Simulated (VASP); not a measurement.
# C (Fd-3m) in VASP: notebook

Aim: see how the results for C move with the level of theory and the settings. Levels: PBE, LDA, r2SCAN. Tasks: vibrations by perturbation theory, elastic constants, dielectric tensor.

All numbers are computed with VASP 6.6.1; they aren't measurements. Logs are shortened: lines on timing, memory, paths and dates and some standing lists are left out, and cuts for length are marked.

## 1. The cell of the first run

Symmetry: Fd-3m, No. 227, cubic system. Conventional cell: a = 3.567 Å, b = 3.567 Å, c = 3.567 Å, α = 90.00°, β = 90.00°, γ = 90.00°. C (site symmetry -43m) has 4 C at 1.54 Å within 2.1 Å.

## 2. Vibrations by perturbation theory, PBE

Input file INCAR:

```
SYSTEM = C
PREC = Accurate ; ENCUT = 520
EDIFF = 1E-8 ; ISMEAR = 0
SIGMA = 0.01 ; LREAL = .FALSE.
LASPH = .TRUE. ; NELM = 80
ALGO = Normal ; ISIF = 2
LWAVE = .FALSE. ; LCHARG = .TRUE.
GGA = PE ; NBANDS = 11
IBRION = 8 ; NSW = 1
LEPSILON = .TRUE.
```

Input file KPOINTS:

```
Automatic mesh
0
G
  12 12 12
  0 0 0
```

Input file POSCAR:

```
C
1.0
    0.0000000000      1.7833700000      1.7833700000
    1.7833700000      0.0000000000      1.7833700000
    1.7833700000      1.7833700000      0.0000000000
C
2
Direct
    0.7500000000      0.7500000000      0.7500000000
    0.5000000000      0.5000000000      0.5000000000
```

Potentials or basis: VASP PAW PBE potentials, release 64 (C).

The run is started by

```bash
cat potpaw_PBE.64/C/POTCAR > POTCAR
mpirun -np 1 vasp_std > vasp.out
```

OUTCAR:

```text
SYSTEM = C
   PREC = Accurate
   ENCUT = 520
   EDIFF = 1E-8
   ISMEAR = 0
   LREAL = .FALSE.
   LASPH = .TRUE.
   NELM = 80
   ISIF = 2
   GGA = PE
   IBRION = 8
   NSW = 1
   LEPSILON = .TRUE.

 ion  position               nearest neighbor table
   1  0.750  0.750  0.750-   2 1.54   2 1.54   2 1.54   2 1.54
   2  0.500  0.500  0.500-   1 1.54   1 1.54   1 1.54   1 1.54

  LATTYP: Found a face centered cubic cell.
 ALAT       =     3.5667400000

  Lattice vectors:

 A1 = (   0.0000000000,   1.7833700000,   1.7833700000)
 A2 = (   1.7833700000,   0.0000000000,   1.7833700000)
 A3 = (   1.7833700000,   1.7833700000,   0.0000000000)

Analysis of symmetry for initial positions (statically):
=====================================================================
 Subroutine PRICEL returns:
 Original cell was already a primitive cell.

 Routine SETGRP: Setting up the symmetry group for a
 face centered cubic supercell.

 Subroutine GETGRP returns: Found 48 space group operations
 (whereof 24 operations were pure point group operations)
 out of a pool of 48 trial point group operations.

The static configuration has the point symmetry T_d .
 The point group associated with its full space group is O_h .

Analysis of symmetry for dynamics (positions and initial velocities):
=====================================================================
 Subroutine PRICEL returns:
 Original cell was already a primitive cell.

 Routine SETGRP: Setting up the symmetry group for a
 face centered cubic supercell.

 Subroutine GETGRP returns: Found 48 space group operations
 (whereof 24 operations were pure point group operations)
 out of a pool of 48 trial point group operations.

The dynamic configuration has the point symmetry T_d .
 The point group associated with its full space group is O_h .

 Subroutine INISYM returns: Found 48 space group operations
 (whereof 24 operations are pure point group operations),
 and found     1 'primitive' translations

----------------------------------------------------------------------------------------
[... 565 lines left out ...]
           5.850111     0.000000     0.000000
           0.000000     5.850111    -0.000000
           0.000000    -0.000000     5.850111
 ------------------------------------------------------

 PIEZOELECTRIC TENSOR (including local field effects)  for field in x, y, z        (e  Angst)
          XX          YY          ZZ          XY          YZ          ZX
  --------------------------------------------------------------------------------
  x     0.00000    -0.00000    -0.00000     0.00000    -0.00000     0.00000
  y    -0.00000     0.00000     0.00000     0.00000     0.00000    -0.00000
  z     0.00000     0.00000     0.00000     0.00000     0.00000     0.00000

 PIEZOELECTRIC TENSOR (including local field effects)  for field in x, y, z        (C/m^2)
          XX          YY          ZZ          XY          YZ          ZX
  --------------------------------------------------------------------------------
  x     0.00000    -0.00000    -0.00000     0.00000    -0.00000     0.00000
  y    -0.00000     0.00000     0.00000     0.00000     0.00000    -0.00000
  z     0.00000     0.00000     0.00000     0.00000     0.00000     0.00000

 BORN EFFECTIVE CHARGES (including local field effects) (in |e|, cummulative output)
 ---------------------------------------------------------------------------------
 ion    1
    1    -0.00000    -0.00000    -0.00000
    2     0.00000     0.00000    -0.00000
    3     0.00000     0.00000    -0.00000
 ion    2
    1     0.00000     0.00000     0.00000
    2     0.00000    -0.00000     0.00000
    3     0.00000     0.00000     0.00000

 INTERNAL STRAIN TENSOR FOR ION    2 for displacements in x,y,z  (eV/Angst):
          X           Y           Z          XY          YZ          ZX
  --------------------------------------------------------------------------------
  x    -0.00000     0.00000     0.00000     0.00000     3.07702     0.00000
  y    -0.00000     0.00000    -0.00000     0.00000     0.00000     3.07702
  z     0.00000     0.00000    -0.00000     3.07702     0.00000     0.00000

 SECOND DERIVATIVES (NOT SYMMETRIZED)
 ------------------------------------
               1X          1Y          1Z          2X          2Y          2Z
  1X   -37.237626    0.000000    0.000000   37.237626    0.000000    0.000000
  1Y     0.000000  -37.237626    0.000000    0.000000   37.237626    0.000000
  1Z     0.000000    0.000000  -37.237626    0.000000    0.000000   37.237626
  2X    37.237626    0.000000    0.000000  -37.237626    0.000000    0.000000
  2Y     0.000000   37.237626    0.000000    0.000000  -37.237626    0.000000
  2Z     0.000000    0.000000   37.237626    0.000000    0.000000  -37.237626

 Eigenvectors and eigenvalues of the dynamical matrix
 ----------------------------------------------------

   1 f  =   38.928452 THz   244.594677 2PiTHz 1298.513385 cm-1   160.995069 meV
             X         Y         Z           dx          dy          dz
      2.675055  2.675055  2.675055     0.000000   -0.707107    0.000000
      1.783370  1.783370  1.783370     0.000000    0.707107    0.000000
[... 21 lines left out ...]
   6 f  =    0.000000 THz     0.000000 2PiTHz    0.000000 cm-1     0.000000 meV
             X         Y         Z           dx          dy          dz
      2.675055  2.675055  2.675055     0.000000    0.000000    0.707107
      1.783370  1.783370  1.783370     0.000000    0.000000    0.707107

--------------------------------------------------------------------------------------------------------

 MACROSCOPIC STATIC DIELECTRIC TENSOR IONIC CONTRIBUTION
 ------------------------------------------------------
           0.000000    -0.000000     0.000000
          -0.000000     0.000000     0.000000
           0.000000     0.000000     0.000000
 ------------------------------------------------------

 ELASTIC MODULI CONTR FROM IONIC RELAXATION (kBar)
 Direction    XX          YY          ZZ          XY          YZ          ZX
 --------------------------------------------------------------------------------
 XX          -0.0000      0.0000      0.0000     -0.0000      0.0000      0.0000
 YY           0.0000     -0.0000      0.0000     -0.0000     -0.0000     -0.0000
 ZZ           0.0000      0.0000     -0.0000      0.0000     -0.0000      0.0000
 XY          -0.0000     -0.0000      0.0000    -35.9116      0.0000      0.0000
 YZ           0.0000     -0.0000     -0.0000      0.0000    -35.9116      0.0000
 ZX           0.0000     -0.0000      0.0000      0.0000      0.0000    -35.9116
 --------------------------------------------------------------------------------

 PIEZOELECTRIC TENSOR IONIC CONTR  for field in x, y, z        (C/m^2)
          XX          YY          ZZ          XY          YZ          ZX
  --------------------------------------------------------------------------------
  x    -0.00000     0.00000     0.00000     0.00000     0.00000     0.00000
  y     0.00000    -0.00000     0.00000     0.00000     0.00000    -0.00000
  z     0.00000     0.00000    -0.00000     0.00000     0.00000     0.00000
```

Wall time 1.8 min (1 thread of Intel Xeon Platinum 8259CL at 2.50GHz (Skylake/Cascade Lake), shared host); peak memory 0.19 GiB.

Results:

```
Electronic dielectric tensor (diagonal) : 5.85
Born charges (mean of the diagonal)     : C +0.00 e
Highest phonon frequency at Γ           : 1299 cm⁻¹
```

Phonon frequencies in cm⁻¹ (negative: imaginary):
| q point | frequencies |
| --- | --- |
| (0.000, 0.000, 0.000) | 0 0 0 1299 1299 1299 |

Electronic dielectric tensor:
```
5.85 0.00 0.00
0.00 5.85 0.00
0.00 0.00 5.85
```

Born effective charge tensors (e):
atom 1, C
```
0.00 0.00 0.00
0.00 0.00 0.00
0.00 0.00 0.00
```
atom 2, C
```
0.00 0.00 0.00
0.00 0.00 0.00
0.00 0.00 0.00
```

Caveat: the cell stands under pressure or tension, which shifts response properties.

## 3. Elastic constants, LDA

Input file INCAR:

```
PREC = Accurate
ENCUT = 600
EDIFF = 1E-8
ISMEAR = 0
SIGMA = 0.01
LREAL = F
LASPH = T
NELM = 100
ALGO = Normal
ISIF = 3
LWAVE = F
LCHARG = F
IBRION = 6
NFREE = 2
POTIM = 0.015
NSW = 1
```

Input file KPOINTS:

```
regular mesh
0
Gamma
  11 11 11
```

POSCAR is that of step 2.

Potentials or basis: VASP PAW LDA potentials, release 64 (C).

The run is started by

```bash
cat potpaw_LDA.64/C/POTCAR > POTCAR
mpirun -np 1 vasp_std > vasp.out
```

OUTCAR:

```text
PREC = Accurate
   ENCUT = 600
   EDIFF = 1E-8
   ISMEAR = 0
   LREAL = F
   LASPH = T
   NELM = 100
   ISIF = 3
   IBRION = 6
   NFREE = 2
   POTIM = 0.015
   NSW = 1

 ion  position               nearest neighbor table
   1  0.750  0.750  0.750-   2 1.54   2 1.54   2 1.54   2 1.54
   2  0.500  0.500  0.500-   1 1.54   1 1.54   1 1.54   1 1.54

  LATTYP: Found a face centered cubic cell.
 ALAT       =     3.5667400000

  Lattice vectors:

 A1 = (   0.0000000000,   1.7833700000,   1.7833700000)
 A2 = (   1.7833700000,   0.0000000000,   1.7833700000)
 A3 = (   1.7833700000,   1.7833700000,   0.0000000000)

Analysis of symmetry for initial positions (statically):
=====================================================================
 Subroutine PRICEL returns:
 Original cell was already a primitive cell.

[... 958 lines left out ...]
  x    -0.00000     0.00000     0.00000     0.00000    -2.69787     0.00000
  y     0.00000    -0.00000     0.00000     0.00000     0.00000    -2.69787
  z     0.00000     0.00000    -0.00000    -2.69787     0.00000     0.00000

 INTERNAL STRAIN TENSOR FOR ION    2 for displacements in x,y,z  (eV/Angst):
          X           Y           Z          XY          YZ          ZX
  --------------------------------------------------------------------------------
  x     0.00000    -0.00000    -0.00000     0.00000     2.69787     0.00000
  y    -0.00000     0.00000    -0.00000     0.00000     0.00000     2.69787
  z    -0.00000    -0.00000     0.00000     2.69787     0.00000     0.00000

 Eigenvectors and eigenvalues of the dynamical matrix
 ----------------------------------------------------

   1 f  =   38.595379 THz   242.501915 2PiTHz 1287.403251 cm-1   159.617588 meV
             X         Y         Z           dx          dy          dz
      2.675055  2.675055  2.675055     0.000000   -0.707107    0.000000
      1.783370  1.783370  1.783370     0.000000    0.707107    0.000000
[... 21 lines left out ...]
   6 f  =    0.000000 THz     0.000000 2PiTHz    0.000000 cm-1     0.000000 meV
             X         Y         Z           dx          dy          dz
      2.675055  2.675055  2.675055     0.000000    0.000000    0.707107
      1.783370  1.783370  1.783370     0.000000    0.000000    0.707107

--------------------------------------------------------------------------------------------------------

 ELASTIC MODULI CONTR FROM IONIC RELAXATION (kBar)
 Direction    XX          YY          ZZ          XY          YZ          ZX
 --------------------------------------------------------------------------------
 XX          -0.0000      0.0000      0.0000      0.0000     -0.0000      0.0000
 YY           0.0000     -0.0000     -0.0000      0.0000      0.0000     -0.0000
 ZZ           0.0000     -0.0000     -0.0000     -0.0000      0.0000      0.0000
 XY           0.0000      0.0000     -0.0000    -28.0853      0.0000      0.0000
 YZ          -0.0000      0.0000      0.0000      0.0000    -28.0853      0.0000
 ZX           0.0000     -0.0000      0.0000      0.0000      0.0000    -28.0853
 --------------------------------------------------------------------------------

 TOTAL ELASTIC MODULI (kBar)
 Direction    XX          YY          ZZ          XY          YZ          ZX
 --------------------------------------------------------------------------------
 XX       10482.1532   1237.0573   1237.0573     -0.0000      0.0000     -0.0000
 YY        1237.0573  10482.1532   1237.0573     -0.0000     -0.0000     -0.0000
 ZZ        1237.0573   1237.0573  10482.1532     -0.0000     -0.0000     -0.0000
 XY          -0.0000     -0.0000     -0.0000   5558.7187      0.0000     -0.0000
 YZ           0.0000     -0.0000     -0.0000      0.0000   5558.7187      0.0000
 ZX          -0.0000     -0.0000     -0.0000     -0.0000      0.0000   5558.7187
 --------------------------------------------------------------------------------
```

stdout:

```text
POSCAR found type information on POSCAR C
 POSCAR found :  1 types and       2 ions
 scaLAPACK will be used
 LDA part: xc-table for (Slater(with rela. corr.)+CA(PZ))
 , standard interpolation
 POSCAR, INCAR and KPOINTS ok, starting setup
 FFT: planning ... GRIDC
 FFT: planning ... GRID_SOFT
 FFT: planning ... GRID
 WAVECAR not read
 entering main loop
 Found     1 degrees of freedom:
 Adding 6 more for cell shape distortion
 Finite differences POTIM= 0.01500 DOF=   7
 bond charge predicted
 Finite differences progress:
 bond charge predicted
 Finite differences progress:
 bond charge predicted
 Finite differences progress:
 bond charge predicted
 Finite differences progress:
 bond charge predicted
 Finite differences progress:
 bond charge predicted
 Finite differences progress:
 bond charge predicted
 Finite differences progress:
 bond charge predicted
 Finite differences progress:
 bond charge predicted
 Finite differences progress:
 bond charge predicted
 Finite differences progress:
 bond charge predicted
 Finite differences progress:
 bond charge predicted
 Finite differences progress:
 bond charge predicted
 Finite differences progress:
 bond charge predicted
 Finite differences progress:
```

It took 2.3 min on 1 thread of Intel Xeon Platinum 8259CL at 2.50GHz (Skylake/Cascade Lake), shared host; peak memory 0.17 GiB.

What came out:

```yaml
Elastic_constants_C11_C12_C44: 1036, 111, 556 GPa
Voigt_bulk_modulus: 420 GPa
Highest_phonon_frequency_at_Γ: 1287 cm⁻¹
```

Phonon frequencies in cm⁻¹ (negative: imaginary):
```csv
q point,frequencies
"(0.000, 0.000, 0.000)",0 0 0 1287 1287 1287
```

Elastic tensor in Voigt notation (GPa, in the Cartesian axes of the cell as first typed):
```
1036  111  111    0    0    0
 111 1036  111    0    0    0
 111  111 1036    0    0    0
   0    0    0  556    0    0
   0    0    0    0  556    0
   0    0    0    0    0  556
```

Clamped-ion elastic tensor (GPa):
```
1036  111  111    0    0    0
 111 1036  111    0    0    0
 111  111 1036    0    0    0
   0    0    0  559    0    0
   0    0    0    0  559    0
   0    0    0    0    0  559
```

On the elastic constants: the cell is under a tension of 12.4 GPa (a pressure of −12.4 GPa), the mean of the first three numbers on OUTCAR's first "in kB" line. That line isn't among those quoted here. By the convention of its IBRION = 6 tables, VASP leaves the pressure out of the nine constants of the upper-left block (C11, C12, …, C33). The slopes of stress against strain, which give the moduli and decide stability, include it. So 12.4 GPa was taken from those nine, and the others, such as C44, are unchanged. That makes C11 1036 GPa in place of 1048, and the Voigt bulk modulus 420 GPa in place of 432. The table in the OUTCAR excerpt is as VASP printed it.

Caveat: the cell is under stress, which shifts elastic constants.

## 4. Dielectric tensor, r2SCAN

Input file INCAR:

```
PREC     = Accurate       # precision mode
ENCUT    = 520            # plane-wave cutoff, eV
EDIFF    = 1E-8           # SCF threshold, eV
ISMEAR   = 0              # smearing method
SIGMA    = 0.01           # smearing width, eV
LREAL    = False          # projectors in reciprocal space
LASPH    = True           # aspherical terms in the spheres
NELM     = 80             # most SCF steps
ALGO     = Normal         # electronic algorithm
ISIF     = 2              # what is computed and relaxed
LWAVE    = False          # write WAVECAR
LCHARG   = False          # write CHGCAR
METAGGA  = R2SCAN         # meta-GGA
LMIXTAU  = True         
LCALCEPS = True
```

Input file KPOINTS:

```
regular mesh
0
Gamma
  13 13 13
```

POSCAR is that of step 3.

Potentials or basis: VASP PAW PBE potentials, release 64 (C).

The run is started by

```bash
cat potpaw_PBE.64/C/POTCAR > POTCAR
mpirun -np 1 vasp_std > vasp.out
```

OUTCAR:

```text
PREC = Accurate
   ENCUT = 520
   EDIFF = 1E-8
   ISMEAR = 0
   LREAL = False
   LASPH = True
   NELM = 80
   ISIF = 2
   METAGGA = R2SCAN

 ion  position               nearest neighbor table
   1  0.750  0.750  0.750-   2 1.54   2 1.54   2 1.54   2 1.54
   2  0.500  0.500  0.500-   1 1.54   1 1.54   1 1.54   1 1.54

  LATTYP: Found a face centered cubic cell.
 ALAT       =     3.5667400000

  Lattice vectors:

 A1 = (   0.0000000000,   1.7833700000,   1.7833700000)
[... 488 lines left out ...]
 ion    2
    1     0.00000     0.00000    -0.00000
    2     0.00000     0.00000     0.00000
    3    -0.00000    -0.00000    -0.00000

  FORCE on cell =-STRESS in cart. coord.  units (eV):
  Direction    XX          YY          ZZ          XY          YZ          ZX
  --------------------------------------------------------------------------------------
  -------------------------------------------------------------------------------------
  Total       -0.0941005     -0.0941005     -0.0941005      0.0000000      0.0000000     -0.0000000
  in kB      -13.2907022    -13.2907022    -13.2907022      0.0000000      0.0000000     -0.0000000
  external PRESSURE =     -13.2907022 kB  Pullay stress =       0.0000000 kB

 VOLUME and BASIS-vectors are now :
 -----------------------------------------------------------------------------
  energy-cutoff  :      520.00
  volume of cell :       11.34
      direct lattice vectors                 reciprocal lattice vectors
     0.000000000  1.783370000  1.783370000    -0.280368067  0.280368067  0.280368067
     1.783370000  0.000000000  1.783370000     0.280368067 -0.280368067  0.280368067
     1.783370000  1.783370000  0.000000000     0.280368067  0.280368067 -0.280368067

 POSITION                                       TOTAL-FORCE (eV/Angst)
 -----------------------------------------------------------------------------------
      2.67505      2.67505      2.67505        -0.000000      0.000000      0.000000
      1.78337      1.78337      1.78337         0.000000     -0.000000     -0.000000
 -----------------------------------------------------------------------------------
    total drift:                                0.000000     -0.000000      0.000000

  FREE ENERGIE OF THE ION-ELECTRON SYSTEM (eV)
  ---------------------------------------------------
  free  energy   TOTEN  =       -19.6573075403 eV

  energy  without entropy=      -19.6573075403  energy(sigma->0) =      -19.65730754
```

OSZICAR:

```text
N       E                     dE             d eps       ncg     rms          rms(c)
DAV:   1    -0.386221056756E+01   -0.38622E+01   -0.53848E+03  1424   0.997E+02
DAV:   2    -0.218467261799E+02   -0.17985E+02   -0.17623E+02  2160   0.116E+02
DAV:   3    -0.219452981286E+02   -0.98572E-01   -0.98572E-01  1464   0.108E+01
DAV:   4    -0.219454082490E+02   -0.11012E-03   -0.11012E-03  1912   0.389E-01
[... 12 lines left out ...]
DMP:  10    -0.196573074601E+02   -0.69873E-07   -0.48223E-07  4760   0.512E-07   0.133E-06
DMP:  11    -0.196573074989E+02   -0.38775E-07   -0.26066E-07  4760   0.271E-07   0.732E-07
DMP:  12    -0.196573075201E+02   -0.21248E-07   -0.15056E-07  4760   0.163E-07   0.411E-07
DMP:  13    -0.196573075327E+02   -0.12571E-07   -0.91028E-08  4760   0.966E-08   0.252E-07
DMP:  14    -0.196573075403E+02   -0.76093E-08   -0.52472E-08  4760   0.517E-08   0.153E-07
   1 F= -.19657308E+02 E0= -.19657308E+02  d E =-.124662E-17
```

Run time: 47 min. Hardware: 1 thread of Intel Xeon Platinum 8259CL at 2.50GHz (Skylake/Cascade Lake), shared host; peak memory 0.36 GiB.

What came out:

* Band gap on the k mesh: 4.34 eV (least direct gap 5.84 eV)
* Electronic dielectric tensor (diagonal): 5.81
* Born charges (mean of the diagonal): C +0.00 e

Electronic dielectric tensor:
```
5.81 0.00 0.00
0.00 5.81 0.00
0.00 0.00 5.81
```

Born effective charge tensors (e):
atom 1, C
```
0.00 0.00 0.00
0.00 0.00 0.00
0.00 0.00 0.00
```
atom 2, C
```
0.00 0.00 0.00
0.00 0.00 0.00
0.00 0.00 0.00
```

Dipole moments of the cell (e·Å, modulo the quantum): ionic -10.700, -10.700, -10.700; electronic 0.000, 0.000, 0.003

Caveat: the PAW data sets were made with another functional, which shifts forces and pressure a little; an odd mesh through Γ misses points on the zone boundary, where band edges can lie.
